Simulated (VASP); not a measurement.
# WSe2 in VASP: single point with PBEsol+D3(BJ)

Aim: the single point of WSe2 with PBEsol+D3(BJ).

All numbers are computed with VASP 6.6.1; they aren't measurements. Logs are shortened: lines on timing, memory, paths and dates and some standing lists are left out, and cuts for length are marked.

## (1) The cell of the first run

The cell holds a slab with vacuum, 3 atoms: a = 3.253 Å, b = 3.253 Å, c = 26.160 Å, α = 90.00°, β = 90.00°, γ = 120.00°.

## (2) Single point, PBEsol+D3(BJ)

INCAR

```
ALGO = Normal ; DIPOL = 0.5 0.5 0.352
EDIFF = 1E-6 ; ENCUT = 400
GGA = PS ; GGA_COMPAT = F
IDIPOL = 3 ; ISIF = 2
ISMEAR = 0 ; IVDW = 12
LASPH = T ; LCHARG = F
LDIPOL = T ; LREAL = F
LWAVE = F ; NBANDS = 20
NELM = 120 ; NELMDL = -8
PREC = Accurate ; SIGMA = 0.04
```

KPOINTS

```
k-points
0
Gamma
  12 12 1
```

POSCAR

```
WSe2
1.0
    3.2526156869      0.0000000000      0.0000000000
   -1.6263078435      2.8168478136      0.0000000000
    0.0000000000      0.0000000000     26.1600000000
Se W
2 1
Direct
    0.6666666667      0.3333333333      0.2881915007
    0.6666666667      0.3333333333      0.4162024393
    0.3333333333      0.6666666667      0.3522355384
```

Potentials or basis: VASP PAW PBE potentials, release 64 (Se, W_sv).

Launch:

```console
$ cat potpaw_PBE.64/Se/POTCAR potpaw_PBE.64/W_sv/POTCAR > POTCAR
$ mpirun -np 1 vasp_std > vasp.out
```

OUTCAR:

```text
EDIFF = 1E-6
   ENCUT = 400
   GGA = PS
   ISIF = 2
   ISMEAR = 0
   IVDW = 12
   LASPH = T
   LREAL = F
   NELM = 120
   NELMDL = -8
   PREC = Accurate
 IVDW          = 12

 ion  position               nearest neighbor table
   1  0.667  0.333  0.288-   3 2.52   3 2.52   3 2.52
   2  0.667  0.333  0.416-   3 2.52   3 2.52   3 2.52
   3  0.333  0.667  0.352-   2 2.52   2 2.52   2 2.52   1 2.52   1 2.52   1 2.52

  LATTYP: Found a hexagonal cell.
 ALAT       =     3.2526156869
 C/A-ratio  =     8.0427577427

  Lattice vectors:

 A1 = (   3.2526156869,   0.0000000000,   0.0000000000)
 A2 = (  -1.6263078435,   2.8168478136,   0.0000000000)
 A3 = (   0.0000000000,   0.0000000000,  26.1600000000)

Analysis of symmetry for initial positions (statically):
=====================================================================
 Subroutine PRICEL returns:
 Original cell was already a primitive cell.

 Routine SETGRP: Setting up the symmetry group for a
 hexagonal supercell.

 Subroutine GETGRP returns: Found  6 space group operations
 (whereof  6 operations were pure point group operations)
 out of a pool of 24 trial point group operations.

The static configuration has the point symmetry C_3v.

Analysis of symmetry for dynamics (positions and initial velocities):
=====================================================================
 Subroutine PRICEL returns:
 Original cell was already a primitive cell.

 Routine SETGRP: Setting up the symmetry group for a
 hexagonal supercell.

 Subroutine GETGRP returns: Found  6 space group operations
 (whereof  6 operations were pure point group operations)
 out of a pool of 24 trial point group operations.

The dynamic configuration has the point symmetry C_3v.

 Subroutine INISYM returns: Found  6 space group operations
 (whereof  6 operations are pure point group operations),
 and found     1 'primitive' translations

----------------------------------------------------------------------------------------

                                     Primitive cell

  volume of cell :     239.6811

  direct lattice vectors                    reciprocal lattice vectors
     3.252615687  0.000000000  0.000000000     0.307444868  0.177503377  0.000000000
    -1.626307844  2.816847814  0.000000000     0.000000000  0.355006754  0.000000000
     0.000000000  0.000000000 26.160000000     0.000000000  0.000000000  0.038226300

  length of vectors
     3.252615687  3.252615687 26.160000000     0.355006754  0.355006754  0.038226300

  position of ions in fractional coordinates (direct lattice)
     0.666666667  0.333333333  0.288191501
     0.666666667  0.333333333  0.416202439
     0.333333333  0.666666667  0.352235538

  ion indices of the primitive-cell ions
   primitive index   ion index
                 1           1
                 2           2
                 3           3

----------------------------------------------------------------------------------------

 KPOINTS: k-points

Automatic generation of k-mesh.
 Grid dimensions read from file:
 generate k-points for:   12   12    1

 Generating k-lattice:

  Cartesian coordinates                     Fractional coordinates (reciprocal lattice)
     0.025620406  0.014791948  0.000000000     0.083333333 -0.000000000  0.000000000
     0.000000000  0.029583896  0.000000000     0.000000000  0.083333333  0.000000000
     0.000000000  0.000000000  0.038226300     0.000000000  0.000000000  1.000000000

  Length of vectors
     0.029583896  0.029583896  0.038226300

  Shift w.r.t. Gamma in fractional coordinates (k-lattice)
     0.000000000  0.000000000  0.000000000

 Subroutine IBZKPT returns following result:
 ===========================================

 Found     19 irreducible k-points:

 Following reciprocal coordinates:
            Coordinates               Weight
  0.000000  0.000000  0.000000      1.000000
  0.083333  0.000000  0.000000      6.000000
  0.166667  0.000000  0.000000      6.000000
  0.250000  0.000000  0.000000      6.000000
  0.333333  0.000000  0.000000      6.000000
  0.416667  0.000000  0.000000      6.000000
[... 11 lines left out ...]
  0.333333  0.250000  0.000000     12.000000
  0.333333  0.333333  0.000000      2.000000
   k-points           NKPTS =     19   k-points in BZ     NKDIM =     19   number of bands    NBANDS=     20
   number of dos      NEDOS =    301   number of ions     NIONS =      3
   total plane-waves  NPLWV = 103680
   dimension x,y,z NGX =    24 NGY =   24 NGZ =  180
   dimension x,y,z NGXF=    48 NGYF=   48 NGZF=  360
   ions per type =               2   1
   NGX,Y,Z   is equivalent  to a cutoff of  12.27, 12.27, 11.44 a.u.
   NGXF,Y,Z  is equivalent  to a cutoff of  24.53, 24.53, 22.88 a.u.
 SYSTEM =  unknown system
   PREC   = accura    normal or accurate (medium, high low for compatibility)
   ISTART =      0    job   : 0-new  1-cont  2-samecut
   ICHARG =      2    charge: 1-file 2-atom 10-const
   ISPIN  =      1    spin polarized calculation?
   LNONCOLLINEAR =      F non collinear calculations
   LSORBIT =      F    spin-orbit coupling
   LASPH  =      T    aspherical Exc in radial PAW
   ENCUT  =  400.0 eV  29.40 Ry    5.42 a.u.   5.30  5.30 42.66*2*pi/ulx,y,z
   NELM   =    120;   NELMIN=  2; NELMDL= -8     # of ELM steps
   EDIFF  = 0.1E-05   stopping-criterion for ELM
   LREAL  =      F    real-space projection
   EDIFFG = 0.1E-04   stopping-criterion for IOM
   NSW    =      0    number of steps for IOM
   IBRION =     -1    ionic relax: 0-MD 1-quasi-New 2-CG
   NFREE  =      0    steps in history (QN), initial steepest desc. (CG)
   ISIF   =      2    stress and relaxation
   ISYM   =      2    0-nonsym 1-usesym 2-fastsym
   POTIM  = 0.5000    time-step for ionic-motion
   TEBEG  =    0.0;   TEEND  =   0.0 temperature during run
   PSTRESS=    0.0 pullay stress
   NELECT =      26.0000    total number of electrons
   NUPDOWN=      -1.0000    fix difference up-down
   EMIN   =  10.00;   EMAX   =-10.00  energy-range for DOS
   EFERMI =   0.00;   METHOD = LEGACY
   ISMEAR =     0;   SIGMA  =   0.04  broadening in eV -4-tet -1-fermi 0-gaus
   EFERMI_NEDOS =   21; number of points for ismear=-14 and -15
   IALGO  =     38    algorithm
   IMIX   =      4    mixing-type and parameters
     AMIX     =   0.40;   BMIX     =  1.00
     AMIX_MAG =   1.60;   BMIX_MAG =  1.00
  volume/ion in A,a.u.               =      79.89       539.15
  Fermi-wavevector in a.u.,A,eV,Ry     =   0.780767  1.475435  8.294067  0.609597
  Thomas-Fermi vector in A             =   1.884146
   LORBIT       =      0    0 simple, 1 ext, 2 COOP (PROOUT), +10 PAW based schemes
   GGA     = PS    functional components
   LHFCALC =     F    Hartree Fock is set to
   AEXX    =    0.0000 exact exchange contribution
   IVDW    =    12    specifies the selected vdW correction
   LEPSILON=     F    determine dielectric tensor
   LRPA    =     F    only Hartree local field effects (RPA)
 non-spin polarized calculation
 Gauss-broadening in eV      SIGMA  =   0.04
  energy-cutoff  :      400.00
  volume of cell :      239.68
 maximum number of plane-waves:      4381
 NGX is ok and might be reduce to    24
   NGX = 11   NGY = 11   NGZ = 85

 dipolmoment           0.000000      0.000000     -0.000001 electrons x Angstroem

 number of electron      26.0000003 magnetization

 dipolmoment           0.000000      0.000000      0.000098 electrons x Angstroem

 Free energy of the ion-electron system (eV)
  ---------------------------------------------------
  ext. energy  EPLUGINS =         0.00000000
  ---------------------------------------------------
  free energy    TOTEN  =       -23.22958049 eV

  energy without entropy =      -23.22958049  energy(sigma->0) =      -23.22958049

 E-fermi :  -2.1428     XC(G=0):  -3.1204

 val. band max:       -2.3500731424   @ k =   0.3333   0.3333   0.0000
 cond. band min:      -0.6731141451   @ k =   0.1667   0.1667   0.0000
 fundamental gap:      1.6769589973
 Fermi energy:        -2.1427873813

 k-point     1 :       0.0000    0.0000    0.0000
  band No.  band energies     occupation
      1     -76.2683      2.00000
      2     -40.5487      2.00000
      3     -40.3805      2.00000
      4     -40.3805      2.00000
      5     -17.3187      2.00000
      6     -16.0078      2.00000
[... 12 lines left out ...]
     19       2.4754      0.00000
     20       2.8250      0.00000

 k-point     2 :       0.0833    0.0000    0.0000
  band No.  band energies     occupation
      1     -76.2675      2.00000
      2     -40.5452      2.00000
      3     -40.3986      2.00000
      4     -40.3847      2.00000
      5     -17.2078      2.00000
      6     -15.9520      2.00000
[... 12 lines left out ...]
     19       2.6172      0.00000
     20       3.0122      0.00000

 k-point     3 :       0.1667    0.0000    0.0000
  band No.  band energies     occupation
      1     -76.2652      2.00000
      2     -40.5357      2.00000
      3     -40.4479      2.00000
      4     -40.3962      2.00000
      5     -16.8895      2.00000
      6     -15.7921      2.00000
[... 12 lines left out ...]
     19       3.0186      0.00000
     20       3.4324      0.00000

 k-point     4 :       0.2500    0.0000    0.0000
  band No.  band energies     occupation
      1     -76.2621      2.00000
      2     -40.5226      2.00000
      3     -40.5145      2.00000
      4     -40.4119      2.00000
      5     -16.4087      2.00000
      6     -15.5531      2.00000
[... 12 lines left out ...]
     19       3.6413      0.00000
     20       4.0563      0.00000

 k-point     5 :       0.3333    0.0000    0.0000
  band No.  band energies     occupation
      1     -76.2591      2.00000
      2     -40.5803      2.00000
      3     -40.5096      2.00000
      4     -40.4276      2.00000
      5     -15.8519      2.00000
      6     -15.2835      2.00000
[... 12 lines left out ...]
     19       4.3472      0.00000
     20       4.3705      0.00000

 k-point     6 :       0.4167    0.0000    0.0000
  band No.  band energies     occupation
      1     -76.2568      2.00000
      2     -40.6280      2.00000
      3     -40.5000      2.00000
      4     -40.4390      2.00000
      5     -15.3687      2.00000
      6     -15.0605      2.00000
[... 12 lines left out ...]
     19       4.5961      0.00000
     20       4.6533      0.00000

 k-point     7 :       0.5000    0.0000    0.0000
  band No.  band energies     occupation
      1     -76.2560      2.00000
      2     -40.6454      2.00000
      3     -40.4964      2.00000
      4     -40.4432      2.00000
      5     -15.1679      2.00000
      6     -14.9720      2.00000
[... 12 lines left out ...]
     19       4.7411      0.00000
     20       4.8393      0.00000
[... 162 lines left out ...]
 k-point    15 :       0.3333    0.1667    0.0000
  band No.  band energies     occupation
      1     -76.2560      2.00000
      2     -40.6123      2.00000
      3     -40.4965      2.00000
      4     -40.4773      2.00000
      5     -15.2020      2.00000
      6     -14.9660      2.00000
[... 12 lines left out ...]
     19       5.2907      0.00000
     20       5.5339      0.00000

 k-point    16 :       0.4167    0.1667    0.0000
  band No.  band energies     occupation
      1     -76.2553      2.00000
      2     -40.6238      2.00000
      3     -40.4934      2.00000
      4     -40.4845      2.00000
      5     -15.0253      2.00000
      6     -14.8843      2.00000
[... 12 lines left out ...]
     19       5.7362      0.00000
     20       6.0350      0.00000

 k-point    17 :       0.2500    0.2500    0.0000
  band No.  band energies     occupation
      1     -76.2560      2.00000
      2     -40.5966      2.00000
      3     -40.4965      2.00000
      4     -40.4933      2.00000
      5     -15.2131      2.00000
      6     -14.9640      2.00000
[... 12 lines left out ...]
     19       5.1502      0.00000
     20       5.5459      0.00000

 k-point    18 :       0.3333    0.2500    0.0000
  band No.  band energies     occupation
      1     -76.2548      2.00000
      2     -40.5998      2.00000
      3     -40.5199      2.00000
      4     -40.4917      2.00000
      5     -14.9426      2.00000
      6     -14.8315      2.00000
[... 12 lines left out ...]
     19       4.8589      0.00000
     20       6.1397      0.00000

 k-point    19 :       0.3333    0.3333    0.0000
  band No.  band energies     occupation
      1     -76.2544      2.00000
      2     -40.5790      2.00000
      3     -40.5518      2.00000
      4     -40.4899      2.00000
      5     -14.8449      2.00000
      6     -14.7791      2.00000
[... 12 lines left out ...]
     19       4.2382      0.00000
     20       6.3765      0.00000

------------------------ aborting loop because EDIFF is reached ----------------------------------------

 vacuum level on the upper side and lower side of the slab       (xc-potential included)        -0.005        -0.007

 Edisp (eV)   -0.87009

 E8    (eV) :    -0.6069

  FORCE on cell =-STRESS in cart. coord.  units (eV):
  Direction    XX          YY          ZZ          XY          YZ          ZX
  --------------------------------------------------------------------------------------
  -------------------------------------------------------------------------------------
  Total      -0.16971    -0.16971     0.28099     0.00000     0.00000     0.00000
  in kB      -1.13442    -1.13442     1.87833     0.00000     0.00000     0.00000
  external pressure =       -0.13 kB  Pullay stress =        0.00 kB

 VOLUME and BASIS-vectors are now :
 -----------------------------------------------------------------------------
  energy-cutoff  :      400.00
  volume of cell :      239.68
      direct lattice vectors                 reciprocal lattice vectors
     3.252615687  0.000000000  0.000000000     0.307444868  0.177503377  0.000000000
    -1.626307844  2.816847814  0.000000000     0.000000000  0.355006754  0.000000000
     0.000000000  0.000000000 26.160000000     0.000000000  0.000000000  0.038226300

 POSITION                                       TOTAL-FORCE (eV/Angst)
 -----------------------------------------------------------------------------------
      1.62631      0.93895      7.53909        -0.000000      0.000000     -0.077661
      1.62631      0.93895     10.88786        -0.000000      0.000000      0.108555
     -0.00000      1.87790      9.21448         0.000000     -0.000000     -0.030894
 -----------------------------------------------------------------------------------
    total drift:                                0.000000     -0.000000      0.000698

  FREE ENERGIE OF THE ION-ELECTRON SYSTEM (eV)
  ---------------------------------------------------
  free  energy   TOTEN  =       -24.0996679565 eV

  energy  without entropy=      -24.0996679565  energy(sigma->0) =      -24.09966796

 vacuum level on the upper side and lower side of the slab         2.769         2.767
```

Run time: 3.3 min. Hardware: 1 thread of Intel Xeon 8259CL, shared host; peak memory 0.34 GiB.

Results:

| Quantity | Value |
| --- | --- |
| Free energy | -24.0997 eV |
| Largest force | 0.109 eV/Å |
| Band gap on the k mesh | 1.68 eV (least direct gap 1.75 eV) |
| Dispersion energy per atom | -0.290 eV |

Forces on the atoms (eV/Å):
```
Se   0.000  0.000 -0.078
Se   0.000  0.000  0.109
W    0.000  0.000 -0.031
```

Levels at points of the mesh, in eV from the valence-band top:
| k point | band 10 | band 11 | band 12 | band 13 | band 14 | band 15 | band 16 | band 17 |
| --- | --- | --- | --- | --- | --- | --- | --- | --- |
| (0.00, 0.00, 0.00) | -2.30 | -1.14 | -1.14 | -0.46 | 3.12 | 3.12 | 3.31 | 3.31 |
| (0.50, 0.00, 0.00) | -3.00 | -2.22 | -1.04 | -0.81 | 2.60 | 2.90 | 3.78 | 4.51 |

Caveat: the PAW data sets were made with another functional, which shifts forces and pressure a little; spin-orbit coupling is left out, which moves the levels of the heavy elements.
